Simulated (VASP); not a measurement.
# N (Im-3m) in VASP: further runs, part 2 of 2

VASP 6.6.1. The steps go on from the part before.

## Step 4: Single point, PBEsol

INCAR reads:

```
SYSTEM = N
ALGO = Normal
EDIFF = 1E-6
ENCUT = 600
GGA = PS
GGA_COMPAT = .FALSE.
ISIF = 2
ISMEAR = -1
LASPH = .TRUE.
LCHARG = .FALSE.
LREAL = .FALSE.
LWAVE = .FALSE.
NBANDS = 8
NELM = 120
PREC = Accurate
SIGMA = 0.05
```

KPOINTS reads:

```
k-points
0
G
  16 16 16
  0 0 0
```

POSCAR reads:

```
N
1.0
   -1.2185169242      1.2185169242      1.2185169242
    1.2185169242     -1.2185169242      1.2185169242
    1.2185169242      1.2185169242     -1.2185169242
N
1
Direct
    0.0000000000      0.0000000000      0.0000000000
```

Potentials or basis: VASP PAW PBE potentials, release 64 (N).

Started as:

```bash
cat potpaw_PBE.64/N/POTCAR > POTCAR
mpirun -np 1 vasp_std > vasp.out
```

OUTCAR:

```text
SYSTEM = N
   EDIFF = 1E-6
   ENCUT = 600
   GGA = PS
   ISIF = 2
   ISMEAR = -1
   LASPH = .TRUE.
   LREAL = .FALSE.
   NELM = 120
   PREC = Accurate

 ion  position               nearest neighbor table
   1  0.000  0.000  0.000-

  LATTYP: Found a body centered cubic cell.
 ALAT       =     2.4370338484

  Lattice vectors:

 A1 = (  -1.2185169242,   1.2185169242,   1.2185169242)
 A2 = (   1.2185169242,  -1.2185169242,   1.2185169242)
 A3 = (   1.2185169242,   1.2185169242,  -1.2185169242)

Analysis of symmetry for initial positions (statically):
=====================================================================
 Subroutine PRICEL returns:
 Original cell was already a primitive cell.

 Routine SETGRP: Setting up the symmetry group for a
 body centered cubic supercell.

 Subroutine GETGRP returns: Found 48 space group operations
 (whereof 48 operations were pure point group operations)
 out of a pool of 48 trial point group operations.

The static configuration has the point symmetry O_h .

Analysis of symmetry for dynamics (positions and initial velocities):
=====================================================================
 Subroutine PRICEL returns:
 Original cell was already a primitive cell.

 Routine SETGRP: Setting up the symmetry group for a
 body centered cubic supercell.

 Subroutine GETGRP returns: Found 48 space group operations
 (whereof 48 operations were pure point group operations)
 out of a pool of 48 trial point group operations.

The dynamic configuration has the point symmetry O_h .

 Subroutine INISYM returns: Found 48 space group operations
 (whereof 48 operations are pure point group operations),
 and found     1 'primitive' translations

----------------------------------------------------------------------------------------

                                     Primitive cell

[... 102 lines left out ...]
   EFERMI =   0.00;   METHOD = LEGACY
   ISMEAR =    -1;   SIGMA  =   0.05  broadening in eV -4-tet -1-fermi 0-gaus
   EFERMI_NEDOS =   21; number of points for ismear=-14 and -15
   IALGO  =     38    algorithm
   IMIX   =      4    mixing-type and parameters
     AMIX     =   0.40;   BMIX     =  1.00
     AMIX_MAG =   1.60;   BMIX_MAG =  1.00
  volume/ion in A,a.u.               =       7.24        48.84
  Fermi-wavevector in a.u.,A,eV,Ry     =   1.447260  2.734925 28.498245  2.094562
  Thomas-Fermi vector in A             =   2.565235
   LORBIT       =      0    0 simple, 1 ext, 2 COOP (PROOUT), +10 PAW based schemes
   GGA     = PS    functional components
   LHFCALC =     F    Hartree Fock is set to
   AEXX    =    0.0000 exact exchange contribution
   IVDW    =     0    specifies the selected vdW correction
   LEPSILON=     F    determine dielectric tensor
   LRPA    =     F    only Hartree local field effects (RPA)
 non-spin polarized calculation
  energy-cutoff  :      600.00
  volume of cell :        7.24
 maximum number of plane-waves:       250
 NGX is ok and might be reduce to    18
   NGX =  9   NGY =  9   NGZ =  9

 number of electron       5.0000000 magnetization

 Free energy of the ion-electron system (eV)
  ---------------------------------------------------
  ext. energy  EPLUGINS =         0.00000000
  ---------------------------------------------------
  free energy    TOTEN  =        -4.55672769 eV

  energy without entropy =       -4.55254149  energy(sigma->0) =       -4.55463459

 E-fermi :   5.7127     XC(G=0): -13.0529

 val. band max:        5.6822914734   @ k =  -0.4375   0.4375   0.1875
 cond. band min:       5.7344362777   @ k =  -0.3125   0.3125   0.2500
 fundamental gap:      0.0521448043
 Fermi energy:         5.7126887921

 k-point     1 :       0.0000    0.0000    0.0000
  band No.  band energies     occupation
      1     -14.7138      2.00000
      2      10.2286      0.00000
      3      10.2286      0.00000
      4      10.2286      0.00000
      5      30.6082      0.00000
      6      39.7555      0.00000
      7      39.7555      0.00000
      8      39.7555      0.00000
[... 243 lines left out ...]
 k-point    24 :       0.2500    0.1875    0.0000
  band No.  band energies     occupation
      1      -9.2381      2.00000
      2       1.9887      2.00000
      3       5.6036      1.79726
      4       8.8775      0.00000
      5      28.6773      0.00000
      6      30.0259      0.00000
      7      33.5545      0.00000
      8      42.2331      0.00000

 [... further k-points ...]
[... 5 lines left out ...]
  --------------------------------------------------------------------------------------
  -------------------------------------------------------------------------------------
  Total       -0.4743809     -0.4743809     -0.4743809      0.0000000      0.0000000      0.0000000
  in kB     -105.0226865   -105.0226865   -105.0226865      0.0000000      0.0000000      0.0000000
  external PRESSURE =    -105.0226865 kB  Pullay stress =       0.0000000 kB

 VOLUME and BASIS-vectors are now :
 -----------------------------------------------------------------------------
  energy-cutoff  :      600.00
  volume of cell :        7.24
      direct lattice vectors                 reciprocal lattice vectors
    -1.218516924  1.218516924  1.218516924     0.000000000  0.410334883  0.410334883
     1.218516924 -1.218516924  1.218516924     0.410334883  0.000000000  0.410334883
     1.218516924  1.218516924 -1.218516924     0.410334883  0.410334883  0.000000000

 POSITION                                       TOTAL-FORCE (eV/Angst)
 -----------------------------------------------------------------------------------
      0.00000      0.00000      0.00000        -0.000000      0.000000     -0.000000
 -----------------------------------------------------------------------------------
    total drift:                               -0.000000     -0.000000      0.000000

  FREE ENERGIE OF THE ION-ELECTRON SYSTEM (eV)
  ---------------------------------------------------
  free  energy   TOTEN  =        -4.5567276860 eV

  energy  without entropy=       -4.5525414901  energy(sigma->0) =       -4.55463459
```

OSZICAR:

```text
N       E                     dE             d eps       ncg     rms          rms(c)
DAV:   1     0.101571874298E+01    0.10157E+01   -0.28547E+03  2520   0.610E+02
DAV:   2    -0.453736228895E+01   -0.55531E+01   -0.52000E+01  3000   0.866E+01
DAV:   3    -0.456393553216E+01   -0.26573E-01   -0.26510E-01  2760   0.498E+00
DAV:   4    -0.456394206796E+01   -0.65358E-05   -0.65351E-05  3304   0.828E-02
DAV:   5    -0.456394206836E+01   -0.39256E-09   -0.10234E-08  2800   0.680E-04    0.116E+00
DAV:   6    -0.455755126111E+01    0.63908E-02   -0.10344E-02  2728   0.740E-01    0.616E-01
DAV:   7    -0.455661420148E+01    0.93706E-03   -0.68763E-03  2736   0.611E-01    0.124E-01
DAV:   8    -0.455672771126E+01   -0.11351E-03   -0.87364E-05  2616   0.942E-02    0.728E-03
DAV:   9    -0.455672768600E+01    0.25261E-07   -0.34785E-07  1872   0.624E-03
   1 F= -.45567277E+01 E0= -.45546346E+01  d E =-.418620E-02
```

It took 11 s on 1 thread of Intel Xeon 8259CL, shared host; peak memory 0.12 GiB.

Results:

| Property | Result |
| --- | --- |
| Free energy | -4.5567 eV |
| Pressure | -10.5 GPa |

Caveat: the PAW data sets were made with another functional, which shifts forces and pressure a little.

## Step 5: Single point, PBE

INCAR reads:

```
ALGO = Normal
EDIFF = 1E-6
ENCUT = 600
GGA = PE
GGA_COMPAT = False
ISIF = 2
ISMEAR = -1
LASPH = True
LCHARG = False
LREAL = False
LWAVE = False
NBANDS = 8
NELM = 120
PREC = Accurate
SIGMA = 0.05
```

KPOINTS reads:

```
k-points
0
Gamma
  16 16 16
```

POSCAR is that of step 4.

Potentials or basis: VASP PAW PBE potentials, release 64 (N).

Started as:

```bash
cat potpaw_PBE.64/N/POTCAR > POTCAR
mpirun -np 1 vasp_std > vasp.out
```

OUTCAR:

```text
EDIFF = 1E-6
   ENCUT = 600
   GGA = PE
   ISIF = 2
   ISMEAR = -1
   LASPH = True
   LREAL = False
   NELM = 120
   PREC = Accurate

 ion  position               nearest neighbor table
   1  0.000  0.000  0.000-

  LATTYP: Found a body centered cubic cell.
 ALAT       =     2.4370338484

  Lattice vectors:

 A1 = (  -1.2185169242,   1.2185169242,   1.2185169242)
 A2 = (   1.2185169242,  -1.2185169242,   1.2185169242)
 A3 = (   1.2185169242,   1.2185169242,  -1.2185169242)

Analysis of symmetry for initial positions (statically):
=====================================================================
 Subroutine PRICEL returns:
 Original cell was already a primitive cell.

 Routine SETGRP: Setting up the symmetry group for a
 body centered cubic supercell.

 Subroutine GETGRP returns: Found 48 space group operations
 (whereof 48 operations were pure point group operations)
 out of a pool of 48 trial point group operations.

The static configuration has the point symmetry O_h .

Analysis of symmetry for dynamics (positions and initial velocities):
=====================================================================
 Subroutine PRICEL returns:
 Original cell was already a primitive cell.

 Routine SETGRP: Setting up the symmetry group for a
 body centered cubic supercell.

 Subroutine GETGRP returns: Found 48 space group operations
 (whereof 48 operations were pure point group operations)
 out of a pool of 48 trial point group operations.

The dynamic configuration has the point symmetry O_h .

 Subroutine INISYM returns: Found 48 space group operations
 (whereof 48 operations are pure point group operations),
 and found     1 'primitive' translations

----------------------------------------------------------------------------------------

                                     Primitive cell

  volume of cell :       7.2369

  direct lattice vectors                    reciprocal lattice vectors
    -1.218516924  1.218516924  1.218516924     0.000000000  0.410334883  0.410334883
     1.218516924 -1.218516924  1.218516924     0.410334883  0.000000000  0.410334883
     1.218516924  1.218516924 -1.218516924     0.410334883  0.410334883  0.000000000

  length of vectors
     2.110533223  2.110533223  2.110533223     0.580301157  0.580301157  0.580301157

  position of ions in fractional coordinates (direct lattice)
     0.000000000  0.000000000  0.000000000

  ion indices of the primitive-cell ions
   primitive index   ion index
                 1           1

----------------------------------------------------------------------------------------

 KPOINTS: k-points

Automatic generation of k-mesh.
 Grid dimensions read from file:
 generate k-points for:   16   16   16

 Generating k-lattice:

  Cartesian coordinates                     Fractional coordinates (reciprocal lattice)
     0.000000000  0.025645930  0.025645930     0.062500000  0.000000000  0.000000000
     0.025645930  0.000000000  0.025645930     0.000000000  0.062500000  0.000000000
     0.025645930  0.025645930  0.000000000     0.000000000  0.000000000  0.062500000

  Length of vectors
     0.036268822  0.036268822  0.036268822

  Shift w.r.t. Gamma in fractional coordinates (k-lattice)
     0.000000000  0.000000000  0.000000000

 Subroutine IBZKPT returns following result:
 ===========================================

 Found    145 irreducible k-points:

 Following reciprocal coordinates:
            Coordinates               Weight
  0.000000  0.000000  0.000000      1.000000
  0.062500  0.000000  0.000000     12.000000
  0.125000  0.000000  0.000000     12.000000
  0.187500  0.000000  0.000000     12.000000
  0.250000  0.000000  0.000000     12.000000
  0.312500  0.000000  0.000000     12.000000
[... 16 lines left out ...]
  0.187500  0.187500  0.000000     24.000000
  0.250000  0.187500  0.000000     48.000000
 [... further k-points ...]
   k-points           NKPTS =    145   k-points in BZ     NKDIM =    145   number of bands    NBANDS=      8
   number of dos      NEDOS =    301   number of ions     NIONS =      1
   total plane-waves  NPLWV =   5832
   dimension x,y,z NGX =    18 NGY =   18 NGZ =   18
   dimension x,y,z NGXF=    36 NGYF=   36 NGZF=   36
   ions per type =               1
   NGX,Y,Z   is equivalent  to a cutoff of  14.18, 14.18, 14.18 a.u.
   NGXF,Y,Z  is equivalent  to a cutoff of  28.36, 28.36, 28.36 a.u.
 SYSTEM =  unknown system
   PREC   = accura    normal or accurate (medium, high low for compatibility)
   ISTART =      0    job   : 0-new  1-cont  2-samecut
   ICHARG =      2    charge: 1-file 2-atom 10-const
   ISPIN  =      1    spin polarized calculation?
   LNONCOLLINEAR =      F non collinear calculations
   LSORBIT =      F    spin-orbit coupling
   LASPH  =      T    aspherical Exc in radial PAW
   ENCUT  =  600.0 eV  44.10 Ry    6.64 a.u.   4.22  4.22  4.22*2*pi/ulx,y,z
   NELM   =    120;   NELMIN=  2; NELMDL= -5     # of ELM steps
   EDIFF  = 0.1E-05   stopping-criterion for ELM
   LREAL  =      F    real-space projection
   EDIFFG = 0.1E-04   stopping-criterion for IOM
   NSW    =      0    number of steps for IOM
   IBRION =     -1    ionic relax: 0-MD 1-quasi-New 2-CG
   NFREE  =      0    steps in history (QN), initial steepest desc. (CG)
   ISIF   =      2    stress and relaxation
   ISYM   =      2    0-nonsym 1-usesym 2-fastsym
   POTIM  = 0.5000    time-step for ionic-motion
   TEBEG  =    0.0;   TEEND  =   0.0 temperature during run
   PSTRESS=    0.0 pullay stress
   NELECT =       5.0000    total number of electrons
   NUPDOWN=      -1.0000    fix difference up-down
   EMIN   =  10.00;   EMAX   =-10.00  energy-range for DOS
   EFERMI =   0.00;   METHOD = LEGACY
   ISMEAR =    -1;   SIGMA  =   0.05  broadening in eV -4-tet -1-fermi 0-gaus
   EFERMI_NEDOS =   21; number of points for ismear=-14 and -15
   IALGO  =     38    algorithm
   IMIX   =      4    mixing-type and parameters
     AMIX     =   0.40;   BMIX     =  1.00
     AMIX_MAG =   1.60;   BMIX_MAG =  1.00
  volume/ion in A,a.u.               =       7.24        48.84
  Fermi-wavevector in a.u.,A,eV,Ry     =   1.447260  2.734925 28.498245  2.094562
  Thomas-Fermi vector in A             =   2.565235
   LORBIT       =      0    0 simple, 1 ext, 2 COOP (PROOUT), +10 PAW based schemes
   GGA     = PE    functional components
   LHFCALC =     F    Hartree Fock is set to
   AEXX    =    0.0000 exact exchange contribution
   IVDW    =     0    specifies the selected vdW correction
   LEPSILON=     F    determine dielectric tensor
   LRPA    =     F    only Hartree local field effects (RPA)
 non-spin polarized calculation
  energy-cutoff  :      600.00
  volume of cell :        7.24
 maximum number of plane-waves:       250
 NGX is ok and might be reduce to    18
   NGX =  9   NGY =  9   NGZ =  9

 number of electron       5.0000000 magnetization

 Free energy of the ion-electron system (eV)
  ---------------------------------------------------
  ext. energy  EPLUGINS =         0.00000000
  ---------------------------------------------------
  free energy    TOTEN  =        -4.06937964 eV

  energy without entropy =       -4.06519752  energy(sigma->0) =       -4.06728858

 E-fermi :   5.7544     XC(G=0): -12.8372

 val. band max:        5.7142178591   @ k =  -0.4375   0.4375   0.1875
 cond. band min:       5.7677928640   @ k =  -0.3125   0.3125   0.2500
 fundamental gap:      0.0535750048
 Fermi energy:         5.7544102727

 k-point     1 :       0.0000    0.0000    0.0000
  band No.  band energies     occupation
      1     -14.6473      2.00000
      2      10.2156      0.00000
      3      10.2156      0.00000
      4      10.2156      0.00000
      5      30.7497      0.00000
      6      39.9178      0.00000
      7      39.9178      0.00000
      8      39.9178      0.00000

 k-point     2 :       0.0625    0.0000    0.0000
  band No.  band energies     occupation
      1     -14.4912      2.00000
      2       9.8547      0.00000
      3      10.0732      0.00000
      4      10.1914      0.00000
      5      30.8905      0.00000
      6      38.6780      0.00000
      7      38.8463      0.00000
      8      40.3853      0.00000
[... 221 lines left out ...]
 k-point    23 :       0.1875    0.1875    0.0000
  band No.  band energies     occupation
      1     -10.5910      2.00000
      2       3.6207      2.00000
      3       6.7552      0.00000
      4       9.1147      0.00000
      5      29.8407      0.00000
      6      30.3442      0.00000
      7      33.7166      0.00000
      8      41.7298      0.00000

 k-point    24 :       0.2500    0.1875    0.0000
  band No.  band energies     occupation
      1      -9.2142      2.00000
      2       2.0310      2.00000
      3       5.6567      1.75176
      4       8.8866      0.00000
      5      28.9208      0.00000
      6      30.2638      0.00000
      7      33.7626      0.00000
      8      42.4846      0.00000

 [... further k-points ...]
[... 5 lines left out ...]
  --------------------------------------------------------------------------------------
  -------------------------------------------------------------------------------------
  Total       -0.0248095     -0.0248095     -0.0248095      0.0000000      0.0000000      0.0000000
  in kB       -5.4925409     -5.4925409     -5.4925409      0.0000000      0.0000000      0.0000000
  external PRESSURE =      -5.4925409 kB  Pullay stress =       0.0000000 kB

 VOLUME and BASIS-vectors are now :
 -----------------------------------------------------------------------------
  energy-cutoff  :      600.00
  volume of cell :        7.24
      direct lattice vectors                 reciprocal lattice vectors
    -1.218516924  1.218516924  1.218516924     0.000000000  0.410334883  0.410334883
     1.218516924 -1.218516924  1.218516924     0.410334883  0.000000000  0.410334883
     1.218516924  1.218516924 -1.218516924     0.410334883  0.410334883  0.000000000

 POSITION                                       TOTAL-FORCE (eV/Angst)
 -----------------------------------------------------------------------------------
      0.00000      0.00000      0.00000        -0.000000      0.000000     -0.000000
 -----------------------------------------------------------------------------------
    total drift:                                0.000000     -0.000000      0.000000

  FREE ENERGIE OF THE ION-ELECTRON SYSTEM (eV)
  ---------------------------------------------------
  free  energy   TOTEN  =        -4.0693796367 eV

  energy  without entropy=       -4.0651975249  energy(sigma->0) =       -4.06728858
```

stdout:

```text
POSCAR found type information on POSCAR N
 POSCAR found :  1 types and       1 ions
 scaLAPACK will be used
 LDA part: xc-table for (Slater+PW92), standard interpolation
 POSCAR, INCAR and KPOINTS ok, starting setup
 FFT: planning ... GRIDC
 FFT: planning ... GRID_SOFT
 FFT: planning ... GRID
 WAVECAR not read
 entering main loop
```

Run time: 14 s. Hardware: 1 thread of Intel Xeon 8259CL, shared host; peak memory 0.12 GiB.

What came out:

```
Free energy : -4.0694 eV
Pressure    : -0.5 GPa
```

Levels at points of the mesh, in eV from the Fermi level:
| k point | band 1 | band 2 | band 3 | band 4 | band 5 | band 6 | band 7 | band 8 |
| --- | --- | --- | --- | --- | --- | --- | --- | --- |
| (0.00, 0.00, 0.00) | -20.40 | 4.46 | 4.46 | 4.46 | 25.00 | 34.16 | 34.16 | 34.16 |
| (0.50, 0.00, 0.00) | -12.78 | -8.07 | 1.39 | 3.77 | 19.87 | 24.52 | 29.65 | 36.93 |
| (0.50, 0.50, 0.50) | -7.79 | -2.73 | -2.73 | -2.73 | 14.39 | 14.39 | 38.92 | 38.92 |

## Step 6: The runs side by side

```csv
level,potentials or basis,gap on the mesh (eV),pressure (GPa)
PBE,"VASP PAW PBE potentials, release 64 (N)",none,-0.5
LDA,"VASP PAW LDA potentials, release 64 (N)",none,-15.1
PBEsol,"VASP PAW PBE potentials, release 64 (N)",none,-10.5
```

Alike in all rows: task single point; no spin polarisation; cell as given; k mesh 16 × 16 × 16; cutoff (eV) 600; smearing fermi-dirac 0.05 eV.

Caveats: the PAW data sets were made with another functional, which shifts forces and pressure a little (some runs).

Absolute energies hang on the potentials; compare differences alone.
